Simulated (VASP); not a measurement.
# Al2O3 (R3m) in VASP: further runs

The runs below take Al2O3 through single point, with PBE.

Everything below comes from runs of VASP 6.6.1. Logs are shortened: lines on timing, memory, paths and dates and some standing lists are left out, and cuts for length are marked.

**1. The cell of the first run**

The structure is trigonal, space group R3m (No. 160). Conventional cell: a = 2.980 Å, b = 2.980 Å, c = 17.189 Å, α = 90.00°, β = 90.00°, γ = 120.00°. Within 2.6 Å of Al (site symmetry 3m) lie 6 O at 1.95 to 1.97 Å. Al (site symmetry 3m) has 5 O at 1.72 to 1.95 Å within 2.3 Å. Within 2.3 Å of O (site symmetry 3m) lie 3 Al at 1.72 Å. Within 2.6 Å of O (site symmetry 3m) lie 4 Al at 1.91 to 1.97 Å and 6 O at 2.54 to 2.59 Å. O (site symmetry 3m) has 4 Al at 1.95 Å and 6 O at 2.54 to 2.58 Å within 2.6 Å.

**2. Single point, PBE (atoms shifted along a free coordinate)**

INCAR

```
  ALGO = Normal
  EDIFF = 1E-6
  ENCUT = 600
  GGA = PE
  GGA_COMPAT = F
  ISIF = 2
  ISMEAR = 0
  LASPH = T
  LCHARG = F
  LREAL = F
  LWAVE = F
  NBANDS = 20
  NELM = 120
  PREC = Accurate
  SIGMA = 0.05
```

KPOINTS

```
k-points
0
Gamma
  9 9 9
```

POSCAR

```
Al2O3
1.0
    1.4897625081      0.8601147851      5.7295591699
   -1.4897625081      0.8601147851      5.7295591699
    0.0000000000     -1.7202295701      5.7295591699
Al O
2 3
Direct
    0.8070294660      0.8070294660      0.8070294660
    0.3067749884      0.3067749884      0.3067749884
    0.9718328400      0.9718328400      0.9718328400
    0.4178835505      0.4178835505      0.4178835505
    0.1934781351      0.1934781351      0.1934781351
```

Potentials or basis: VASP PAW PBE potentials, release 64 (Al, O).

The run is started by

```
$ cat potpaw_PBE.64/Al/POTCAR potpaw_PBE.64/O/POTCAR > POTCAR
$ mpirun -np 1 vasp_std > vasp.out
```

OUTCAR:

```text
EDIFF = 1E-6
   ENCUT = 600
   GGA = PE
   ISIF = 2
   ISMEAR = 0
   LASPH = T
   LREAL = F
   NELM = 120
   PREC = Accurate

 ion  position               nearest neighbor table
   1  0.807  0.807  0.807-   5 1.95   5 1.95   5 1.95   4 1.97   4 1.97   4 1.97   2 3.34   2 3.34
                             2 3.34   2 3.35   2 3.35   2 3.35
   2  0.307  0.307  0.307-   3 1.72   3 1.72   3 1.72   4 1.91   5 1.95   1 3.34   1 3.34   1 3.34
                             1 3.35   1 3.35   1 3.35
   3  0.972  0.972  0.972-   2 1.72   2 1.72   2 1.72
   4  0.418  0.418  0.418-   2 1.91   1 1.97   1 1.97   1 1.97
   5  0.193  0.193  0.193-   2 1.95   1 1.95   1 1.95   1 1.95

  LATTYP: Found a trigonal (rhomboedric) cell.
 ALAT       =     5.9822268475
 COS(alpha) =     0.8759666935

  Lattice vectors:

 A1 = (   1.4897625081,   0.8601147851,   5.7295591699)
 A2 = (  -1.4897625081,   0.8601147851,   5.7295591699)
 A3 = (   0.0000000000,  -1.7202295701,   5.7295591699)

Analysis of symmetry for initial positions (statically):
=====================================================================
 Subroutine PRICEL returns:
 Original cell was already a primitive cell.

 Routine SETGRP: Setting up the symmetry group for a
 trigonal (rhombohedral) supercell.

 Subroutine GETGRP returns: Found  6 space group operations
 (whereof  6 operations were pure point group operations)
 out of a pool of 12 trial point group operations.

The static configuration has the point symmetry C_3v.

Analysis of symmetry for dynamics (positions and initial velocities):
=====================================================================
 Subroutine PRICEL returns:
 Original cell was already a primitive cell.

 Routine SETGRP: Setting up the symmetry group for a
 trigonal (rhombohedral) supercell.

 Subroutine GETGRP returns: Found  6 space group operations
 (whereof  6 operations were pure point group operations)
 out of a pool of 12 trial point group operations.

The dynamic configuration has the point symmetry C_3v.

 Subroutine INISYM returns: Found  6 space group operations
 (whereof  6 operations are pure point group operations),
 and found     1 'primitive' translations

----------------------------------------------------------------------------------------

                                     Primitive cell

  volume of cell :      44.0500

  direct lattice vectors                    reciprocal lattice vectors
     1.489762508  0.860114785  5.729559170     0.335623965  0.193772587  0.058177832
    -1.489762508  0.860114785  5.729559170    -0.335623965  0.193772587  0.058177832
     0.000000000 -1.720229570  5.729559170     0.000000000 -0.387545173  0.058177832

  length of vectors
     5.982226848  5.982226848  5.982226848     0.391887639  0.391887639  0.391887639

  position of ions in fractional coordinates (direct lattice)
     0.807029466  0.807029466  0.807029466
     0.306774988  0.306774988  0.306774988
     0.971832840  0.971832840  0.971832840
     0.417883551  0.417883551  0.417883551
     0.193478135  0.193478135  0.193478135

  ion indices of the primitive-cell ions
   primitive index   ion index
                 1           1
                 2           2
                 3           3
                 4           4
                 5           5

----------------------------------------------------------------------------------------

 KPOINTS: k-points

Automatic generation of k-mesh.
 Grid dimensions read from file:
 generate k-points for:    9    9    9

 Generating k-lattice:

  Cartesian coordinates                     Fractional coordinates (reciprocal lattice)
     0.037291552  0.021530287  0.006464204     0.111111111 -0.000000000  0.000000000
    -0.037291552  0.021530287  0.006464204    -0.000000000  0.111111111  0.000000000
     0.000000000 -0.043060575  0.006464204    -0.000000000 -0.000000000  0.111111111

  Length of vectors
     0.043543071  0.043543071  0.043543071

  Shift w.r.t. Gamma in fractional coordinates (k-lattice)
     0.000000000  0.000000000  0.000000000

 Subroutine IBZKPT returns following result:
 ===========================================

 Found     85 irreducible k-points:

 Following reciprocal coordinates:
            Coordinates               Weight
  0.000000  0.000000  0.000000      1.000000
  0.111111  0.000000  0.000000      6.000000
  0.222222  0.000000  0.000000      6.000000
  0.333333  0.000000  0.000000      6.000000
  0.444444  0.000000  0.000000      6.000000
  0.111111  0.111111  0.000000      6.000000
[... 16 lines left out ...]
 -0.333333  0.333333  0.000000      6.000000
  0.444444  0.444444  0.000000      6.000000
 [... further k-points ...]
   k-points           NKPTS =     85   k-points in BZ     NKDIM =     85   number of bands    NBANDS=     20
   number of dos      NEDOS =    301   number of ions     NIONS =      5
   total plane-waves  NPLWV = 110592
   dimension x,y,z NGX =    48 NGY =   48 NGZ =   48
   dimension x,y,z NGXF=    96 NGYF=   96 NGZF=   96
   ions per type =               2   3
   NGX,Y,Z   is equivalent  to a cutoff of  13.34, 13.34, 13.34 a.u.
   NGXF,Y,Z  is equivalent  to a cutoff of  26.68, 26.68, 26.68 a.u.
 SYSTEM =  unknown system
   PREC   = accura    normal or accurate (medium, high low for compatibility)
   ISTART =      0    job   : 0-new  1-cont  2-samecut
   ICHARG =      2    charge: 1-file 2-atom 10-const
   ISPIN  =      1    spin polarized calculation?
   LNONCOLLINEAR =      F non collinear calculations
   LSORBIT =      F    spin-orbit coupling
   LASPH  =      T    aspherical Exc in radial PAW
   ENCUT  =  600.0 eV  44.10 Ry    6.64 a.u.  11.95 11.95 11.95*2*pi/ulx,y,z
   NELM   =    120;   NELMIN=  2; NELMDL= -5     # of ELM steps
   EDIFF  = 0.1E-05   stopping-criterion for ELM
   LREAL  =      F    real-space projection
[... 7 lines left out ...]
   TEBEG  =    0.0;   TEEND  =   0.0 temperature during run
   PSTRESS=    0.0 pullay stress
   NELECT =      24.0000    total number of electrons
   NUPDOWN=      -1.0000    fix difference up-down
   EMIN   =  10.00;   EMAX   =-10.00  energy-range for DOS
   EFERMI =   0.00;   METHOD = LEGACY
   ISMEAR =     0;   SIGMA  =   0.05  broadening in eV -4-tet -1-fermi 0-gaus
   EFERMI_NEDOS =   21; number of points for ismear=-14 and -15
   IALGO  =     38    algorithm
   IMIX   =      4    mixing-type and parameters
     AMIX     =   0.40;   BMIX     =  1.00
     AMIX_MAG =   1.60;   BMIX_MAG =  1.00
  volume/ion in A,a.u.               =       8.81        59.45
  Fermi-wavevector in a.u.,A,eV,Ry     =   1.337098  2.526749 24.324922  1.787831
  Thomas-Fermi vector in A             =   2.465673
   LORBIT       =      0    0 simple, 1 ext, 2 COOP (PROOUT), +10 PAW based schemes
   GGA     = PE    functional components
   LHFCALC =     F    Hartree Fock is set to
   AEXX    =    0.0000 exact exchange contribution
   IVDW    =     0    specifies the selected vdW correction
   LEPSILON=     F    determine dielectric tensor
   LRPA    =     F    only Hartree local field effects (RPA)
 non-spin polarized calculation
 Gauss-broadening in eV      SIGMA  =   0.05
  energy-cutoff  :      600.00
  volume of cell :       44.05
 maximum number of plane-waves:      1486
   NGX = 23   NGY = 23   NGZ = 23

 number of electron      24.0000000 magnetization

 Free energy of the ion-electron system (eV)
  ---------------------------------------------------
  ext. energy  EPLUGINS =         0.00000000
  ---------------------------------------------------
  free energy    TOTEN  =       -36.86068100 eV

  energy without entropy =      -36.86068100  energy(sigma->0) =      -36.86068100

 E-fermi :   6.8187     XC(G=0): -11.4568

 val. band max:        6.5778954023   @ k =   0.0000   0.0000   0.0000
 cond. band min:      11.0719963944   @ k =   0.0000   0.0000   0.0000
 fundamental gap:      4.4941009922
 Fermi energy:         6.8186737126

 k-point     1 :       0.0000    0.0000    0.0000
  band No.  band energies     occupation
      1     -13.4393      2.00000
      2     -11.6318      2.00000
      3     -10.4506      2.00000
      4       1.4683      2.00000
      5       2.0209      2.00000
      6       2.6181      2.00000
[... 12 lines left out ...]
     19      20.7761      0.00000
     20      20.7761      0.00000

 k-point     2 :       0.1111    0.0000    0.0000
  band No.  band energies     occupation
      1     -13.3078      2.00000
      2     -11.5590      2.00000
      3     -10.3968      2.00000
      4       1.1342      2.00000
      5       1.9165      2.00000
      6       2.5406      2.00000
[... 12 lines left out ...]
     19      20.7991      0.00000
     20      21.1257      0.00000

 k-point     3 :       0.2222    0.0000    0.0000
  band No.  band energies     occupation
      1     -12.9473      2.00000
      2     -11.3602      2.00000
      3     -10.2803      2.00000
      4       0.3954      2.00000
      5       1.5246      2.00000
      6       2.3537      2.00000
[... 12 lines left out ...]
     19      20.7436      0.00000
     20      21.1894      0.00000

 k-point     4 :       0.3333    0.0000    0.0000
  band No.  band energies     occupation
      1     -12.4727      2.00000
      2     -11.0910      2.00000
      3     -10.2143      2.00000
      4      -0.4056      2.00000
      5       1.0362      2.00000
      6       1.9056      2.00000
[... 12 lines left out ...]
     19      20.7328      0.00000
     20      21.8383      0.00000

 k-point     5 :       0.4444    0.0000    0.0000
  band No.  band energies     occupation
      1     -12.1083      2.00000
      2     -10.8434      2.00000
      3     -10.2730      2.00000
      4      -0.9191      2.00000
      5       0.7364      2.00000
      6       1.3808      2.00000
[... 12 lines left out ...]
     19      21.0633      0.00000
     20      21.7105      0.00000

 k-point     6 :       0.1111    0.1111    0.0000
  band No.  band energies     occupation
      1     -13.3004      2.00000
      2     -11.5875      2.00000
      3     -10.3733      2.00000
      4       1.0951      2.00000
      5       1.9238      2.00000
      6       2.5351      2.00000
[... 12 lines left out ...]
     19      20.8329      0.00000
     20      21.1343      0.00000

 k-point     7 :       0.2222    0.1111    0.0000
  band No.  band energies     occupation
      1     -13.0482      2.00000
      2     -11.4689      2.00000
      3     -10.2760      2.00000
      4       0.6600      2.00000
      5       1.6227      2.00000
      6       2.2131      2.00000
[... 12 lines left out ...]
     19      20.4670      0.00000
     20      21.2238      0.00000
[... 277 lines left out ...]
 k-point    20 :       0.3333    0.3333    0.0000
  band No.  band energies     occupation
      1     -12.4371      2.00000
      2     -11.1905      2.00000
      3     -10.1509      2.00000
      4      -0.3138      2.00000
      5       0.8861      2.00000
      6       1.7596      2.00000
[... 12 lines left out ...]
     19      20.1106      0.00000
     20      21.5447      0.00000

 k-point    21 :       0.4444    0.3333    0.0000
  band No.  band energies     occupation
      1     -12.1803      2.00000
      2     -10.9848      2.00000
      3     -10.1969      2.00000
      4      -0.5315      2.00000
      5       0.6960      2.00000
      6       1.3117      2.00000
[... 12 lines left out ...]
     19      20.0916      0.00000
     20      21.8019      0.00000

 k-point    22 :      -0.4444    0.3333   -0.0000
  band No.  band energies     occupation
      1     -11.9570      2.00000
      2     -10.7078      2.00000
      3     -10.3184      2.00000
      4      -0.4540      2.00000
      5       0.4374      2.00000
      6       1.1402      2.00000
[... 12 lines left out ...]
     19      20.2991      0.00000
     20      21.6419      0.00000

 k-point    23 :      -0.3333    0.3333    0.0000
  band No.  band energies     occupation
      1     -11.8698      2.00000
      2     -10.5192      2.00000
      3     -10.4363      2.00000
      4      -0.1478      2.00000
      5       0.0490      2.00000
      6       1.1333      2.00000
[... 12 lines left out ...]
     19      20.9666      0.00000
     20      21.2723      0.00000

 k-point    24 :       0.4444    0.4444    0.0000
  band No.  band energies     occupation
      1     -12.0848      2.00000
      2     -10.8881      2.00000
      3     -10.2601      2.00000
      4      -0.8144      2.00000
      5       0.4298      2.00000
      6       1.5261      2.00000
[... 12 lines left out ...]
     19      20.2326      0.00000
     20      22.1075      0.00000

 [... further k-points ...]

------------------------ aborting loop because EDIFF is reached ----------------------------------------

  FORCE on cell =-STRESS in cart. coord.  units (eV):
  Direction    XX          YY          ZZ          XY          YZ          ZX
  --------------------------------------------------------------------------------------
  -------------------------------------------------------------------------------------
  Total        3.7554367      3.7554367      3.0406036      0.0000000      0.0000000      0.0000000
  in kB      136.5919528    136.5919528    110.5921935      0.0000000      0.0000000      0.0000000
  external PRESSURE =     127.9253663 kB  Pullay stress =       0.0000000 kB

 VOLUME and BASIS-vectors are now :
 -----------------------------------------------------------------------------
  energy-cutoff  :      600.00
  volume of cell :       44.05
      direct lattice vectors                 reciprocal lattice vectors
     1.489762508  0.860114785  5.729559170     0.335623965  0.193772587  0.058177832
    -1.489762508  0.860114785  5.729559170    -0.335623965  0.193772587  0.058177832
     0.000000000 -1.720229570  5.729559170     0.000000000 -0.387545173  0.058177832

 POSITION                                       TOTAL-FORCE (eV/Angst)
 -----------------------------------------------------------------------------------
      0.00000      0.00000     13.87177         0.000000     -0.000000     -0.014373
      0.00000      0.00000      5.27306         0.000000     -0.000000     -0.017268
      0.00000      0.00000     16.70452         0.000000     -0.000000     -0.010774
      0.00000      0.00000      7.18287         0.000000     -0.000000     -0.099536
      0.00000      0.00000      3.32563         0.000000      0.000000      0.141951
 -----------------------------------------------------------------------------------
    total drift:                               -0.000000     -0.000000     -0.000138

  FREE ENERGIE OF THE ION-ELECTRON SYSTEM (eV)
  ---------------------------------------------------
  free  energy   TOTEN  =       -36.8606809950 eV

  energy  without entropy=      -36.8606809950  energy(sigma->0) =      -36.86068100
```

Run time: 7.7 min. Hardware: 1 thread of Intel Xeon 8259CL, shared host; peak memory 0.33 GiB.

Results:

* Free energy: -36.8607 eV
* Pressure: 12.8 GPa
* Largest force: 0.142 eV/Å
* Band gap on the k mesh: 4.49 eV

Forces in eV/Å, atoms in the order of the input:
```
Al   0.000  0.000 -0.014
Al   0.000  0.000 -0.017
O    0.000  0.000 -0.011
O    0.000  0.000 -0.100
O    0.000  0.000  0.142
```

Stress tensor (GPa, compression positive):
```
13.66  0.00  0.00
 0.00 13.66  0.00
 0.00  0.00 11.06
```

Caveat: the cell differs from its parent crystal (atoms shifted along a free coordinate); the cell stands under pressure; an odd mesh through Γ misses points on the zone boundary, where band edges can lie.

**3. Single point, PBE (atoms shifted along a free coordinate)**

INCAR

```
PREC = Accurate ; ENCUT = 600
EDIFF = 1E-6 ; ISMEAR = 0
SIGMA = 0.05 ; LREAL = F
LASPH = T ; NELM = 120
ALGO = Normal ; ISIF = 2
LWAVE = F ; LCHARG = F
GGA = PE ; NBANDS = 20
GGA_COMPAT = F
```

KPOINTS

```
Automatic mesh
0
Gamma
  9 9 9
```

Changes to POSCAR since step 2:

```diff
@@ -8,3 +8,3 @@
 Direct
-    0.8070294660      0.8070294660      0.8070294660
+    0.7990319293      0.7990319293      0.7990319293
     0.3067749884      0.3067749884      0.3067749884
```

Potentials or basis: VASP PAW PBE potentials, release 64 (Al, O).

The run is started by

```
$ cat potpaw_PBE.64/Al/POTCAR potpaw_PBE.64/O/POTCAR > POTCAR
$ mpirun -np 1 vasp_std > vasp.out
```

Wall time 6.7 min (1 thread of Intel Xeon 8259CL, shared host); peak memory 0.33 GiB.

Results (log left out):

```yaml
Free_energy: -36.6462 eV
Pressure: 13.4 GPa
Largest_force: 3.127 eV/Å
Band_gap_on_the_k_mesh: 4.26 eV
```

Forces on the atoms (eV/Å):
```
Al   0.000  0.000  3.127
Al   0.000  0.000 -1.542
O    0.000  0.000  0.595
O    0.000  0.000 -1.253
O    0.000  0.000 -0.927
```

Stress tensor (GPa, compression positive):
```
14.62  0.00  0.00
 0.00 14.62  0.00
 0.00  0.00 11.09
```

Levels at points of the mesh, in eV from the valence-band top:
```tsv
k point	band 8	band 9	band 10	band 11	band 12	band 13	band 14	band 15	band 16	band 17
(0.00, 0.00, 0.00)	-2.62	-2.62	-0.50	-0.50	0.00	4.26	7.70	8.24	12.73	12.73
```

Caveat: the cell differs from its parent crystal (atoms shifted along a free coordinate); the cell stands under pressure; an odd mesh through Γ misses points on the zone boundary, where band edges can lie; forces of over 1 eV/Å act on the atoms, so gaps and moduli don't describe the material at rest.

**4. Single point, PBE (atoms shifted along a free coordinate)**

INCAR

```
PREC     = Accurate       # precision mode
ENCUT    = 600            # plane-wave cutoff, eV
EDIFF    = 1E-6           # SCF threshold, eV
ISMEAR   = 0              # smearing method
SIGMA    = 0.05           # smearing width, eV
LREAL    = F              # projectors in reciprocal space
LASPH    = T              # aspherical terms in the spheres
NELM     = 120            # most SCF steps
ALGO     = Normal         # electronic algorithm
ISIF     = 2              # what is computed and relaxed
LWAVE    = F              # write WAVECAR
LCHARG   = F              # write CHGCAR
GGA      = PE             # functional
NBANDS   = 20             # bands
GGA_COMPAT= F
```

KPOINTS

```
regular mesh
0
Gamma
  9 9 9
```

Changes to POSCAR since step 3:

```diff
@@ -8,3 +8,3 @@
 Direct
-    0.7990319293      0.7990319293      0.7990319293
+    0.8150270027      0.8150270027      0.8150270027
     0.3067749884      0.3067749884      0.3067749884
```

The run is started by

```
$ cat potpaw_PBE.64/Al/POTCAR potpaw_PBE.64/O/POTCAR > POTCAR
$ mpirun -np 1 vasp_std > vasp.out
```

Run time: 6.2 min. Hardware: 1 thread of Intel Xeon 8259CL, shared host; peak memory 0.33 GiB.

It converged, with:

- Free energy: -36.6478 eV
- Pressure: 13.7 GPa
- Largest force: 3.037 eV/Å
- Band gap on the k mesh: 4.47 eV

Forces in eV/Å, atoms in the order of the input:
```
Al   0.000  0.000 -3.037
Al   0.000  0.000  1.501
O    0.000  0.000 -0.666
O    0.000  0.000  0.857
O    0.000  0.000  1.345
```

Stress tensor (GPa, compression positive):
```
16.72  0.00  0.00
 0.00 16.72  0.00
 0.00  0.00  7.75
```

Levels at points of the mesh, in eV from the valence-band top:
```
           k point  band 9  band 10  band 11  band 12  band 13  band 14  band 15  band 16
(0.00, 0.00, 0.00)   -2.61    -0.33    -0.33     0.00     4.47     7.55     8.39    12.50
```

Caveat: the cell differs from its parent crystal (atoms shifted along a free coordinate); the cell stands under pressure; an odd mesh through Γ misses points on the zone boundary, where band edges can lie; forces of over 1 eV/Å act on the atoms, so gaps and moduli don't describe the material at rest.

**5. Summary**

| cell | gap on the mesh (eV) | pressure (GPa) | largest force (eV/Å) |
| --- | --- | --- | --- |
| as given, atomic positions A | 4.49 | 12.8 | 0.14 |
| as given, atomic positions B | 4.26 | 13.4 | 3.13 |
| as given, atomic positions C | 4.47 | 13.7 | 3.04 |

Alike in all rows: task single point; level PBE; potentials or basis VASP PAW PBE potentials, release 64 (Al, O); no spin polarisation; k mesh 9 × 9 × 9; cutoff (eV) 600; smearing gaussian 0.05 eV.

Caveats: the cell stands under pressure; an odd mesh through Γ misses points on the zone boundary, where band edges can lie; forces of over 1 eV/Å act on the atoms, so gaps and moduli don't describe the material at rest (at least some runs).

Absolute energies hang on the potentials; compare differences alone.
